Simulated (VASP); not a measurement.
# V (Im-3m) in VASP: a series of runs

Runs on V. Level: PBE. Tasks: single point.

All numbers are computed with VASP 6.6.1; they aren't measurements. Logs are shortened: lines on timing, memory, paths and dates and some standing lists are left out, and cuts for length are marked.

### 1 The cell of the first run

It takes space group Im-3m (No. 229, cubic). Conventional cell: a = 3.027 Å, b = 3.027 Å, c = 3.027 Å, α = 90.00°, β = 90.00°, γ = 90.00°. Within 3.5 Å of V (site symmetry m-3m) lie 14 V at 2.62 to 3.03 Å.

### 2 Single point, PBE, collinear spin, ferromagnetic start

Input file INCAR:

```
SYSTEM = V
PREC = Accurate ; ENCUT = 500
EDIFF = 1E-6 ; ISMEAR = -1
SIGMA = 0.1 ; LREAL = .False.
LASPH = .True. ; NELM = 200
ALGO = Normal ; ISIF = 2
LWAVE = .False. ; LCHARG = .False.
ISPIN = 2 ; MAGMOM = 1.2
LORBIT = 11 ; NUPDOWN = 1.2
LMAXMIX = 4 ; GGA = PE
NBANDS = 16 ; GGA_COMPAT = .False.
```

Input file KPOINTS:

```
regular mesh
0
Gamma
  12 12 12
  0 0 0
```

Input file POSCAR:

```
V
1.0
   -1.5132900000      1.5132900000      1.5132900000
    1.5132900000     -1.5132900000      1.5132900000
    1.5132900000      1.5132900000     -1.5132900000
V
1
Direct
    0.0000000000      0.0000000000      0.0000000000
```

Potentials or basis: VASP PAW PBE potentials, release 64 (V_sv).

Run with:

```console
> cat potpaw_PBE.64/V_sv/POTCAR > POTCAR
> mpirun -np 1 vasp_std > vasp.out
```

OUTCAR:

```text
SYSTEM = V
   PREC = Accurate
   ENCUT = 500
   EDIFF = 1E-6
   ISMEAR = -1
   LREAL = .False.
   LASPH = .True.
   NELM = 200
   ISIF = 2
   ISPIN = 2
   LORBIT = 11
   NUPDOWN = 1.2
   GGA = PE

 ion  position               nearest neighbor table
   1  0.000  0.000  0.000-

  LATTYP: Found a body centered cubic cell.
 ALAT       =     3.0265800000

  Lattice vectors:

 A1 = (  -1.5132900000,   1.5132900000,   1.5132900000)
 A2 = (   1.5132900000,  -1.5132900000,   1.5132900000)
 A3 = (   1.5132900000,   1.5132900000,  -1.5132900000)

Analysis of symmetry for initial positions (statically):
=====================================================================
 Subroutine PRICEL returns:
 Original cell was already a primitive cell.

 Routine SETGRP: Setting up the symmetry group for a
 body centered cubic supercell.

 Subroutine GETGRP returns: Found 48 space group operations
 (whereof 48 operations were pure point group operations)
 out of a pool of 48 trial point group operations.

The static configuration has the point symmetry O_h .

Analysis of symmetry for dynamics (positions and initial velocities):
=====================================================================
 Subroutine PRICEL returns:
 Original cell was already a primitive cell.

 Routine SETGRP: Setting up the symmetry group for a
 body centered cubic supercell.

 Subroutine GETGRP returns: Found 48 space group operations
 (whereof 48 operations were pure point group operations)
 out of a pool of 48 trial point group operations.

The dynamic configuration has the point symmetry O_h .

Analysis of structural, dynamic, and magnetic symmetry:
=====================================================================
 Subroutine PRICEL returns:
 Original cell was already a primitive cell.

 Routine SETGRP: Setting up the symmetry group for a
 body centered cubic supercell.

 Subroutine GETGRP returns: Found 48 space group operations
 (whereof 48 operations were pure point group operations)
 out of a pool of 48 trial point group operations.

The overall configuration has the point symmetry O_h .

 Subroutine INISYM returns: Found 48 space group operations
 (whereof 48 operations are pure point group operations),
 and found     1 'primitive' translations
[... 101 lines left out ...]
   POTIM  = 0.5000    time-step for ionic-motion
   TEBEG  =    0.0;   TEEND  =   0.0 temperature during run
   PSTRESS=    0.0 pullay stress
   NELECT =      13.0000    total number of electrons
   NUPDOWN=       1.2000    fix difference up-down
   EMIN   =  10.00;   EMAX   =-10.00  energy-range for DOS
   EFERMI =   0.00;   METHOD = LEGACY
   ISMEAR =    -1;   SIGMA  =   0.10  broadening in eV -4-tet -1-fermi 0-gaus
   EFERMI_NEDOS =   21; number of points for ismear=-14 and -15
   IALGO  =     38    algorithm
   IMIX   =      4    mixing-type and parameters
     AMIX     =   0.40;   BMIX     =  1.00
     AMIX_MAG =   1.60;   BMIX_MAG =  1.00
  volume/ion in A,a.u.               =      13.86        93.55
  Fermi-wavevector in a.u.,A,eV,Ry     =   1.602435  3.028163 34.937017  2.567798
  Thomas-Fermi vector in A             =   2.699256
   LORBIT       =     11    0 simple, 1 ext, 2 COOP (PROOUT), +10 PAW based schemes
   GGA     = PE    functional components
   LHFCALC =     F    Hartree Fock is set to
   AEXX    =    0.0000 exact exchange contribution
   IVDW    =     0    specifies the selected vdW correction
   LEPSILON=     F    determine dielectric tensor
   LRPA    =     F    only Hartree local field effects (RPA)
 spin polarized calculation
  energy-cutoff  :      500.00
  volume of cell :       13.86
 maximum number of plane-waves:       370
   NGX =  9   NGY =  9   NGZ =  9

 number of electron      12.9999996 magnetization       1.1999999

 Free energy of the ion-electron system (eV)
  ---------------------------------------------------
  ext. energy  EPLUGINS =         0.00000000
  ---------------------------------------------------
  free energy    TOTEN  =        -8.77505993 eV

  energy without entropy =       -8.72793280  energy(sigma->0) =       -8.75149636

 E-fermi :   9.3087     XC(G=0): -12.7224

 val. band max:       10.3970136033   @ k =  -0.1667   0.2500   0.0833
 cond. band min:       9.3461570386   @ k =   0.3333   0.2500   0.0000
 fundamental gap:     -1.0508565648
 Fermi energy:        10.4127221146

 spin component 1

 k-point     1 :       0.0000    0.0000    0.0000
  band No.  band energies     occupation
      1     -54.7188      1.00000
      2     -28.0650      1.00000
      3     -28.0650      1.00000
      4     -28.0650      1.00000
      5       2.4815      1.00000
      6       9.3078      0.99998
[... 435 lines left out ...]
      5       6.3461      1.00000
      6       7.7513      1.00000
[... 8 lines left out ...]
     15      37.7718      0.00000
     16      38.1815      0.00000

 [... further k-points ...]

 spin component 2

 k-point     1 :       0.0000    0.0000    0.0000
  band No.  band energies     occupation
      1     -53.8270      1.00000
      2     -27.1821      1.00000
      3     -27.1821      1.00000
      4     -27.1820      1.00000
      5       3.2309      1.00000
      6      10.4117      0.00002
[... 435 lines left out ...]
      5       7.1939      1.00000
      6       8.8018      0.99375
[... 8 lines left out ...]
     15      38.5862      0.00000
     16      38.9949      0.00000

 [... further k-points ...]

------------------------ aborting loop because EDIFF is reached ----------------------------------------

  FORCE on cell =-STRESS in cart. coord.  units (eV):
  Direction    XX          YY          ZZ          XY          YZ          ZX
  --------------------------------------------------------------------------------------
  -------------------------------------------------------------------------------------
  Total        0.2158403      0.2158403      0.2158403      0.0000000      0.0000000     -0.0000000
  in kB       24.9469003     24.9469003     24.9469003      0.0000000      0.0000000     -0.0000000
  external PRESSURE =      24.9469003 kB  Pullay stress =       0.0000000 kB

 VOLUME and BASIS-vectors are now :
 -----------------------------------------------------------------------------
  energy-cutoff  :      500.00
  volume of cell :       13.86
      direct lattice vectors                 reciprocal lattice vectors
    -1.513290000  1.513290000  1.513290000     0.000000000  0.330405937  0.330405937
     1.513290000 -1.513290000  1.513290000     0.330405937  0.000000000  0.330405937
     1.513290000  1.513290000 -1.513290000     0.330405937  0.330405937  0.000000000

 POSITION                                       TOTAL-FORCE (eV/Angst)
 -----------------------------------------------------------------------------------
      0.00000      0.00000      0.00000         0.000000      0.000000     -0.000000
 -----------------------------------------------------------------------------------
    total drift:                                0.000000     -0.000000      0.000000

  FREE ENERGIE OF THE ION-ELECTRON SYSTEM (eV)
  ---------------------------------------------------
  free  energy   TOTEN  =        -8.7750599256 eV

  energy  without entropy=       -8.7279327957  energy(sigma->0) =       -8.75149636

 total charge

# of ion       s       p       d       tot
------------------------------------------
    1        2.334   6.219   3.056  11.609

 magnetization (x)

# of ion       s       p       d       tot
------------------------------------------
    1        0.011   0.075   0.905   0.991
```

Wall time 27 s (1 thread of Intel Xeon 8481C, shared host); peak memory 0.14 GiB.

What came out:

| Item | Value |
| --- | --- |
| Free energy | -8.7751 eV |
| Pressure | 2.5 GPa |
| Net moment | 1.20 μB per cell |
| Site moments | V +0.99 μB |
| Valence electrons inside the program's atomic spheres | V 11.61 |

Caveat: the total moment is fixed, so each spin has its own Fermi level and the state may be an excited one.

### 3 Single point, PBE, collinear spin, ferromagnetic start

Input file INCAR:

```
PREC = Accurate ; ENCUT = 500
EDIFF = 1E-6 ; ISMEAR = -1
SIGMA = 0.1 ; LREAL = False
LASPH = True ; NELM = 200
ALGO = Normal ; ISIF = 2
LWAVE = False ; LCHARG = False
ISPIN = 2 ; MAGMOM = 0.3
LORBIT = 11 ; NUPDOWN = 0.3
LMAXMIX = 4 ; GGA = PE
NBANDS = 16 ; GGA_COMPAT = False
```

Input file KPOINTS:

```
Automatic mesh
0
Gamma
  12 12 12
```

POSCAR is that of step 2.

Potentials or basis: VASP PAW PBE potentials, release 64 (V_sv).

Run with:

```console
> cat potpaw_PBE.64/V_sv/POTCAR > POTCAR
> mpirun -np 1 vasp_std > vasp.out
```

OUTCAR:

```text
PREC = Accurate
   ENCUT = 500
   EDIFF = 1E-6
   ISMEAR = -1
   LREAL = False
   LASPH = True
   NELM = 200
   ISIF = 2
   ISPIN = 2
   LORBIT = 11
   NUPDOWN = 0.3
   GGA = PE

 ion  position               nearest neighbor table
   1  0.000  0.000  0.000-

  LATTYP: Found a body centered cubic cell.
 ALAT       =     3.0265800000

  Lattice vectors:

 A1 = (  -1.5132900000,   1.5132900000,   1.5132900000)
 A2 = (   1.5132900000,  -1.5132900000,   1.5132900000)
[... 1119 lines left out ...]
  -------------------------------------------------------------------------------------
  Total       -0.3767927     -0.3767927     -0.3767927      0.0000000      0.0000000     -0.0000000
  in kB      -43.5498430    -43.5498430    -43.5498430      0.0000000      0.0000000     -0.0000000
  external PRESSURE =     -43.5498430 kB  Pullay stress =       0.0000000 kB

 VOLUME and BASIS-vectors are now :
 -----------------------------------------------------------------------------
  energy-cutoff  :      500.00
  volume of cell :       13.86
      direct lattice vectors                 reciprocal lattice vectors
    -1.513290000  1.513290000  1.513290000     0.000000000  0.330405937  0.330405937
     1.513290000 -1.513290000  1.513290000     0.330405937  0.000000000  0.330405937
     1.513290000  1.513290000 -1.513290000     0.330405937  0.330405937  0.000000000

 POSITION                                       TOTAL-FORCE (eV/Angst)
 -----------------------------------------------------------------------------------
      0.00000      0.00000      0.00000         0.000000     -0.000000     -0.000000
 -----------------------------------------------------------------------------------
    total drift:                                0.000000     -0.000000      0.000000

  FREE ENERGIE OF THE ION-ELECTRON SYSTEM (eV)
  ---------------------------------------------------
  free  energy   TOTEN  =        -9.0074507464 eV

  energy  without entropy=       -8.9488029760  energy(sigma->0) =       -8.97812686

 total charge

# of ion       s       p       d       tot
------------------------------------------
    1        2.333   6.213   3.059  11.605

 magnetization (x)

# of ion       s       p       d       tot
------------------------------------------
    1        0.003   0.019   0.224   0.246
```

Wall time 22 s (1 thread of Intel Xeon (Emerald Rapids), shared host); peak memory 0.14 GiB.

Results:

```yaml
Free_energy: -9.0075 eV
Pressure: -4.4 GPa
Net_moment: 0.30 μB per cell
Site_moments: V +0.25 μB
Valence_electrons_inside_the_program's_atomic_spheres: V 11.61
```

Caveat: the cell stands under tension; the total moment is fixed, so each spin has its own Fermi level and the state may be an excited one.

### 4 Single point, PBE, collinear spin, ferromagnetic start

Input file INCAR:

```
  PREC = Accurate
  ENCUT = 500
  EDIFF = 1E-6
  ISMEAR = -1
  SIGMA = 0.1
  LREAL = False
  LASPH = True
  NELM = 200
  ALGO = Normal
  ISIF = 2
  LWAVE = False
  LCHARG = True
  ISPIN = 2
  MAGMOM = 0.9
  LORBIT = 11
  NUPDOWN = 0.9
  LMAXMIX = 4
  GGA = PE
  LELF = True
  LVHAR = True
  NBANDS = 16
  GGA_COMPAT = False
```

Input file KPOINTS:

```
regular mesh
0
Gamma
  12 12 12
```

POSCAR is that of step 3.

Run with:

```console
> cat potpaw_PBE.64/V_sv/POTCAR > POTCAR
> mpirun -np 1 vasp_std > vasp.out
```

Run time: 29 s. Hardware: 1 thread of Intel Xeon 8481C, shared host; peak memory 0.14 GiB.

It converged, with:

```
Free energy                                           : -8.9077 eV
Pressure                                              : -1.0 GPa
Net moment                                            : 0.90 μB per cell
Site moments                                          : V +0.74 μB
Valence electrons inside the program's atomic spheres : V 11.61
```

Caveat: the total moment is fixed, so each spin has its own Fermi level and the state may be an excited one.

### 5 Single point, PBE, collinear spin, ferromagnetic start

Input file INCAR:

```
SYSTEM = V
PREC = Accurate ; ENCUT = 500
EDIFF = 1E-6 ; ISMEAR = -1
SIGMA = 0.1 ; LREAL = .False.
LASPH = .True. ; NELM = 200
ALGO = Normal ; ISIF = 2
LWAVE = .False. ; LCHARG = .False.
ISPIN = 2 ; MAGMOM = 0.6
LORBIT = 11 ; NUPDOWN = 0.6
LMAXMIX = 4 ; GGA = PE
NBANDS = 16 ; GGA_COMPAT = .False.
```

Input file KPOINTS:

```
Automatic mesh
0
Gamma
  12 12 12
  0 0 0
```

POSCAR is that of step 4.

Run with:

```console
> cat potpaw_PBE.64/V_sv/POTCAR > POTCAR
> mpirun -np 1 vasp_std > vasp.out
```

Run time: 25 s. Hardware: 1 thread of AMD EPYC (Zen 3), shared host; peak memory 0.11 GiB.

It converged, with:

* Free energy: -8.9838 eV
* Pressure: -3.4 GPa
* Net moment: 0.60 μB per cell
* Site moments: V +0.49 μB
* Valence electrons inside the program's atomic spheres: V 11.61

Caveat: the cell stands under tension; the total moment is fixed, so each spin has its own Fermi level and the state may be an excited one.

(Part 1 of 2 ends here.)
